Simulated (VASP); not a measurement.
# Nd3Si2I (P-4m2) in VASP: relaxation of cell and atoms with PBE

Aim: the relaxation of cell and atoms of Nd3Si2I with PBE.

Everything below comes from runs of VASP 6.6.1. Logs are shortened: lines on timing, memory, paths and dates and some standing lists are left out, and cuts for length are marked.

### 1 The cell of the first run

The structure is tetragonal, space group P-4m2 (No. 115). Conventional cell: a = 4.378 Å, b = 4.378 Å, c = 8.616 Å, α = 90.00°, β = 90.00°, γ = 90.00°. Nd (site symmetry -4m2) has 4 I at 3.10 Å and 4 Si at 3.38 Å and 4 Nd at 3.74 Å within 4.1 Å. Within 4.1 Å of Nd (site symmetry 2mm) lie 5 Si at 3.00 to 3.13 Å and 6 Nd at 3.74 to 4.00 Å and 2 I at 3.74 Å. Si (site symmetry 2mm) has 7 Nd at 3.00 to 3.38 Å and 2 I at 3.38 Å within 4.0 Å. Within 4.1 Å of I (site symmetry -4m2) lie 8 Nd at 3.10 to 3.74 Å and 4 Si at 3.38 Å.

The cell was generated, and may not be a known phase.

### 2 Relaxation of cell and atoms, PBE

INCAR reads:

```
PREC     = Accurate       # precision mode
ENCUT    = 500            # plane-wave cutoff, eV
EDIFF    = 1E-7           # SCF threshold, eV
ISMEAR   = 0              # smearing method
SIGMA    = 0.1            # smearing width, eV
LREAL    = False          # projectors in reciprocal space
LASPH    = True           # aspherical terms in the spheres
NELM     = 200            # most SCF steps
ALGO     = Normal         # electronic algorithm
ISIF     = 3              # what is computed and relaxed
LWAVE    = False          # write WAVECAR
LCHARG   = False          # write CHGCAR
GGA      = PE             # functional
IBRION   = 2              # ionic algorithm
NSW      = 100            # ionic steps
EDIFFG   = -0.01          # ionic threshold
GGA_COMPAT= False        
NELMIN   = 4            
LMAXMIX  = 6              # l up to which the mixer works
```

KPOINTS reads:

```
regular mesh
0
Gamma
  8 8 4
```

POSCAR reads:

```
Nd3Si2I
1.0
    4.3784886258      0.0000000000      0.0000000000
    0.0000000000      4.3784886258      0.0000000000
    0.0000000000      0.0000000000      8.6156814301
Nd Si I
3 2 1
Direct
    0.5000000000      0.5000000000      0.0000000000
    0.0000000000      0.5000000000      0.3525976602
    0.5000000000      0.0000000000      0.6474023398
    0.0000000000      0.5000000000      0.7009507376
    0.5000000000      0.0000000000      0.2990492624
    0.0000000000      0.0000000000      0.0000000000
```

Potentials or basis: VASP PAW PBE potentials, release 64 (Nd_3, Si, I), 4f in core.

On the command line:

```
$ cat potpaw_PBE.64/Nd_3/POTCAR potpaw_PBE.64/Si/POTCAR potpaw_PBE.64/I/POTCAR > POTCAR
$ mpirun -np 1 vasp_std > vasp.out
```

OUTCAR:

```text
PREC = Accurate
   ENCUT = 500
   EDIFF = 1E-7
   ISMEAR = 0
   LREAL = False
   LASPH = True
   NELM = 200
   ISIF = 3
   GGA = PE
   IBRION = 2
   NSW = 100
   EDIFFG = -0.01
   NELMIN = 4

 ion  position               nearest neighbor table
   1  0.500  0.500  0.000-   6 3.10   6 3.10   6 3.10   6 3.10   5 3.38   4 3.38   4 3.38   5 3.38
                             2 3.74   3 3.74   3 3.74   2 3.74
   2  0.000  0.500  0.353-   4 3.00   5 3.13   5 3.13   5 3.13   5 3.13   1 3.74   1 3.74
   3  0.500  0.000  0.647-   5 3.00   4 3.13   4 3.13   4 3.13   4 3.13   1 3.74   1 3.74
   4  0.000  0.500  0.701-   2 3.00   3 3.13   3 3.13   3 3.13   3 3.13   1 3.38   1 3.38
   5  0.500  0.000  0.299-   3 3.00   2 3.13   2 3.13   2 3.13   2 3.13   1 3.38   1 3.38
   6  0.000  0.000  0.000-   1 3.10   1 3.10   1 3.10   1 3.10

  LATTYP: Found a simple tetragonal cell.
 ALAT       =     4.3784886258
 C/A-ratio  =     1.9677295447

  Lattice vectors:

 A1 = (   4.3784886258,   0.0000000000,   0.0000000000)
 A2 = (   0.0000000000,   4.3784886258,   0.0000000000)
 A3 = (   0.0000000000,   0.0000000000,   8.6156814301)

Analysis of symmetry for initial positions (statically):
=====================================================================
 Subroutine PRICEL returns:
 Original cell was already a primitive cell.

 Routine SETGRP: Setting up the symmetry group for a
 simple tetragonal supercell.

 Subroutine GETGRP returns: Found  8 space group operations
 (whereof  8 operations were pure point group operations)
 out of a pool of 16 trial point group operations.

The static configuration has the point symmetry D_2d.

Analysis of symmetry for dynamics (positions and initial velocities):
=====================================================================
 Subroutine PRICEL returns:
 Original cell was already a primitive cell.

 Routine SETGRP: Setting up the symmetry group for a
 simple tetragonal supercell.

 Subroutine GETGRP returns: Found  8 space group operations
 (whereof  8 operations were pure point group operations)
 out of a pool of 16 trial point group operations.

The dynamic configuration has the point symmetry D_2d.

 Subroutine INISYM returns: Found  8 space group operations
 (whereof  8 operations are pure point group operations),
 and found     1 'primitive' translations

----------------------------------------------------------------------------------------

                                     Primitive cell

  volume of cell :     165.1726

  direct lattice vectors                    reciprocal lattice vectors
     4.378488626  0.000000000  0.000000000     0.228389311  0.000000000  0.000000000
     0.000000000  4.378488626  0.000000000     0.000000000  0.228389311  0.000000000
     0.000000000  0.000000000  8.615681430     0.000000000  0.000000000  0.116067430

  length of vectors
     4.378488626  4.378488626  8.615681430     0.228389311  0.228389311  0.116067430

  position of ions in fractional coordinates (direct lattice)
     0.500000000  0.500000000  0.000000000
     0.000000000  0.500000000  0.352597660
     0.500000000  0.000000000  0.647402340
     0.000000000  0.500000000  0.700950738
     0.500000000  0.000000000  0.299049262
     0.000000000  0.000000000  0.000000000

  ion indices of the primitive-cell ions
   primitive index   ion index
                 1           1
                 2           2
                 3           3
                 4           4
                 5           5
                 6           6

----------------------------------------------------------------------------------------

 KPOINTS: regular mesh

Automatic generation of k-mesh.
 Grid dimensions read from file:
 generate k-points for:    8    8    4

 Generating k-lattice:

  Cartesian coordinates                     Fractional coordinates (reciprocal lattice)
     0.028548664  0.000000000  0.000000000     0.125000000  0.000000000  0.000000000
     0.000000000  0.028548664  0.000000000     0.000000000  0.125000000  0.000000000
     0.000000000  0.000000000  0.029016857     0.000000000  0.000000000  0.250000000

  Length of vectors
     0.028548664  0.028548664  0.029016857

  Shift w.r.t. Gamma in fractional coordinates (k-lattice)
     0.000000000  0.000000000  0.000000000

 Subroutine IBZKPT returns following result:
 ===========================================

 Found     45 irreducible k-points:

 Following reciprocal coordinates:
            Coordinates               Weight
  0.000000  0.000000  0.000000      1.000000
  0.125000  0.000000  0.000000      4.000000
  0.250000  0.000000  0.000000      4.000000
  0.375000  0.000000  0.000000      4.000000
  0.500000  0.000000  0.000000      2.000000
  0.125000  0.125000  0.000000      4.000000
[... 16 lines left out ...]
  0.375000  0.125000  0.250000     16.000000
  0.500000  0.125000  0.250000      8.000000
 [... further k-points ...]
   k-points           NKPTS =     45   k-points in BZ     NKDIM =     45   number of bands    NBANDS=     28
   number of dos      NEDOS =    301   number of ions     NIONS =      6
   total plane-waves  NPLWV =  65536
   dimension x,y,z NGX =    32 NGY =   32 NGZ =   64
   dimension x,y,z NGXF=    64 NGYF=   64 NGZF=  128
   ions per type =               3   2   1
   NGX,Y,Z   is equivalent  to a cutoff of  12.15, 12.15, 12.35 a.u.
   NGXF,Y,Z  is equivalent  to a cutoff of  24.30, 24.30, 24.70 a.u.
 SYSTEM =  unknown system
   PREC   = accura    normal or accurate (medium, high low for compatibility)
   ISTART =      0    job   : 0-new  1-cont  2-samecut
   ICHARG =      2    charge: 1-file 2-atom 10-const
   ISPIN  =      1    spin polarized calculation?
   LNONCOLLINEAR =      F non collinear calculations
   LSORBIT =      F    spin-orbit coupling
   LASPH  =      T    aspherical Exc in radial PAW
   ENCUT  =  500.0 eV  36.75 Ry    6.06 a.u.   7.98  7.98 15.71*2*pi/ulx,y,z
   NELM   =    200;   NELMIN=  4; NELMDL= -5     # of ELM steps
   EDIFF  = 0.1E-06   stopping-criterion for ELM
   LREAL  =      F    real-space projection
   EDIFFG = -.1E-01   stopping-criterion for IOM
   NSW    =    100    number of steps for IOM
   IBRION =      2    ionic relax: 0-MD 1-quasi-New 2-CG
   NFREE  =      1    steps in history (QN), initial steepest desc. (CG)
   ISIF   =      3    stress and relaxation
   ISYM   =      2    0-nonsym 1-usesym 2-fastsym
   POTIM  = 0.5000    time-step for ionic-motion
   TEBEG  =    0.0;   TEEND  =   0.0 temperature during run
   PSTRESS=    0.0 pullay stress
   NELECT =      48.0000    total number of electrons
   NUPDOWN=      -1.0000    fix difference up-down
   EMIN   =  10.00;   EMAX   =-10.00  energy-range for DOS
   EFERMI =   0.00;   METHOD = LEGACY
   ISMEAR =     0;   SIGMA  =   0.10  broadening in eV -4-tet -1-fermi 0-gaus
   EFERMI_NEDOS =   21; number of points for ismear=-14 and -15
   IALGO  =     38    algorithm
   IMIX   =      4    mixing-type and parameters
     AMIX     =   0.40;   BMIX     =  1.00
     AMIX_MAG =   1.60;   BMIX_MAG =  1.00
  volume/ion in A,a.u.               =      27.53       185.77
  Fermi-wavevector in a.u.,A,eV,Ry     =   1.084366  2.049155 15.998405  1.175850
  Thomas-Fermi vector in A             =   2.220454
   LORBIT       =      0    0 simple, 1 ext, 2 COOP (PROOUT), +10 PAW based schemes
   GGA     = PE    functional components
   LHFCALC =     F    Hartree Fock is set to
   AEXX    =    0.0000 exact exchange contribution
   IVDW    =     0    specifies the selected vdW correction
   LEPSILON=     F    determine dielectric tensor
   LRPA    =     F    only Hartree local field effects (RPA)
 conjugate gradient relaxation of ions
 non-spin polarized calculation
 Gauss-broadening in eV      SIGMA  =   0.10
  energy-cutoff  :      500.00
  volume of cell :      165.17
 maximum number of plane-waves:      4240
 NGX is ok and might be reduce to    32
   NGX = 15   NGY = 15   NGZ = 31

--------------------------------------- Ionic step        1  -------------------------------------------

 number of electron      48.0000000 magnetization

 Free energy of the ion-electron system (eV)
  ---------------------------------------------------
  ext. energy  EPLUGINS =         0.00000000
  ---------------------------------------------------
  free energy    TOTEN  =       -29.66577918 eV

  energy without entropy =      -29.65675172  energy(sigma->0) =      -29.66126545

------------------------ aborting loop because EDIFF is reached ----------------------------------------

  FORCE on cell =-STRESS in cart. coord.  units (eV):
  Direction    XX          YY          ZZ          XY          YZ          ZX
  --------------------------------------------------------------------------------------
  -------------------------------------------------------------------------------------
  Total        0.2144710      0.2144710      0.1401983      0.0000000      0.0000000      0.0000000
  in kB        2.0803725      2.0803725      1.3599255      0.0000000      0.0000000      0.0000000
  external PRESSURE =       1.8402235 kB  Pullay stress =       0.0000000 kB
[... 101 lines left out ...]
  FREE ENERGIE OF THE ION-ELECTRON SYSTEM (eV)
  ---------------------------------------------------
  free  energy   TOTEN  =       -29.6690281689 eV

  energy  without entropy=      -29.6599211980  energy(sigma->0) =      -29.66447468

[... ionic steps 4 to 7 ...]

--------------------------------------- Ionic step        8  -------------------------------------------

 number of electron      48.0000001 magnetization

------------------------ aborting loop because EDIFF is reached ----------------------------------------
[... 75 lines left out ...]
--------------------------------------- Ionic step       10  -------------------------------------------

 number of electron      48.0000001 magnetization

 Free energy of the ion-electron system (eV)
  ---------------------------------------------------
  ext. energy  EPLUGINS =         0.00000000
  ---------------------------------------------------
  free energy    TOTEN  =       -29.67126684 eV

  energy without entropy =      -29.66208221  energy(sigma->0) =      -29.66667452

 E-fermi :   5.2249     XC(G=0):  -9.9256

 val. band max:        5.2191329852   @ k =   0.1250   0.1250   0.5000
 cond. band min:       5.2587513103   @ k =   0.5000   0.2500   0.0000
 fundamental gap:      0.0396183251
 Fermi energy:         5.2248846144

 k-point     1 :       0.0000    0.0000    0.0000
  band No.  band energies     occupation
      1     -33.2800      2.00000
      2     -32.5614      2.00000
      3     -32.5317      2.00000
      4     -14.5495      2.00000
      5     -14.5495      2.00000
      6     -14.3700      2.00000
[... 733 lines left out ...]
     27       6.5235      0.00000
     28       7.0405      0.00000

 [... further k-points ...]

------------------------ aborting loop because EDIFF is reached ----------------------------------------

  FORCE on cell =-STRESS in cart. coord.  units (eV):
  Direction    XX          YY          ZZ          XY          YZ          ZX
  --------------------------------------------------------------------------------------
  -------------------------------------------------------------------------------------
  Total        0.0029673      0.0029673     -0.0305545      0.0000000      0.0000000      0.0000000
  in kB        0.0286431      0.0286431     -0.2949354      0.0000000      0.0000000      0.0000000
  external PRESSURE =      -0.0792164 kB  Pullay stress =       0.0000000 kB
[... 21 lines left out ...]
  FREE ENERGIE OF THE ION-ELECTRON SYSTEM (eV)
  ---------------------------------------------------
  free  energy   TOTEN  =       -29.6712668424 eV

  energy  without entropy=      -29.6620822069  energy(sigma->0) =      -29.66667452

 reached required accuracy - stopping structural energy minimisation
```

Run time: 13 min. Hardware: 1 thread of Intel Xeon Platinum 8259CL at 2.50GHz (Skylake/Cascade Lake), shared host; peak memory 0.38 GiB.

Results:

* Free energy: -29.6713 eV
* Relaxed volume: 27.66 Å³/atom
* Relaxed cell: a = 4.383 Å, b = 4.383 Å, c = 8.641 Å, α = 90.00°, β = 90.00°, γ = 90.00°
* Space group after relaxing (to 0.1 Å): P-4m2 (No. 115)
* Energy gained by relaxing: 0.9 meV/atom
* Ionic steps: 10
* Pressure after relaxing: 0.0 GPa
* Largest force after relaxing: 0.008 eV/Å
* Band gap on the k mesh: zero (bands 24 and 25 overlap by 0.79 eV)

Forces in eV/Å, atoms in the order of the input:
```
Nd   0.000  0.000  0.000
Nd   0.000  0.000  0.002
Nd   0.000  0.000 -0.002
Si   0.000  0.000  0.008
Si   0.000  0.000 -0.008
I    0.000  0.000  0.000
```

The path:
```csv
step,energy change (eV),largest force (eV/Å),pressure (GPa),volume (Å³)
1,0.0000,0.1653,0.18,165.17
2,-0.0026,0.1228,-0.07,165.93
3,-0.0032,0.0859,-0.29,166.60
4,-0.0048,0.0376,-0.15,166.28
5,-0.0053,0.0289,-0.01,165.98
6,-0.0053,0.0292,0.00,165.96
7,-0.0054,0.0209,0.00,165.96
8,-0.0055,0.0129,0.01,165.95
9,-0.0055,0.0121,0.01,165.95
10,-0.0055,0.0082,-0.01,165.98
```

Final structure:
```
Nd Si I
1.0
     4.38272    0.00000    0.00000
     0.00000    4.38272    0.00000
     0.00000    0.00000    8.64115
Nd Si I
3 2 1
Direct
  0.50000 0.50000 0.00000
  0.00000 0.50000 0.35602
  0.50000 0.00000 0.64398
  0.00000 0.50000 0.70182
  0.50000 0.00000 0.29818
  0.00000 0.00000 0.00000
```

Levels at points of the mesh, in eV from the Fermi level:
| k point | band 21 | band 22 | band 23 | band 24 | band 25 | band 26 | band 27 | band 28 |
| --- | --- | --- | --- | --- | --- | --- | --- | --- |
| (0.00, 0.00, 0.00) | -0.75 | -0.75 | -0.52 | 0.24 | 0.57 | 0.87 | 0.87 | 0.99 |
| (0.50, 0.00, 0.00) | -1.35 | -1.25 | -1.03 | -0.51 | 0.82 | 1.38 | 1.55 | 1.66 |
| (0.50, 0.50, 0.00) | -1.79 | -1.07 | -0.75 | -0.34 | 0.20 | 0.69 | 2.01 | 2.60 |
| (0.00, 0.00, 0.50) | -0.50 | -0.50 | -0.40 | 0.60 | 0.60 | 0.60 | 0.64 | 1.00 |
| (0.50, 0.00, 0.50) | -1.24 | -0.93 | -0.78 | -0.40 | 0.84 | 1.11 | 1.25 | 1.69 |
| (0.50, 0.50, 0.50) | -0.93 | -0.92 | -0.83 | -0.43 | -0.03 | 1.03 | 1.03 | 1.79 |

Caveat: spin-orbit coupling is left out, which moves the levels of the heavy elements; the 4f electrons are frozen in the core, so they carry no moment and show no levels; the run has no spin polarisation. Spin polarisation is off, so any magnetic state and its effect on volume and gap are missing.

The gap in the log of VASP goes by the Fermi energy; the results here count the filled bands.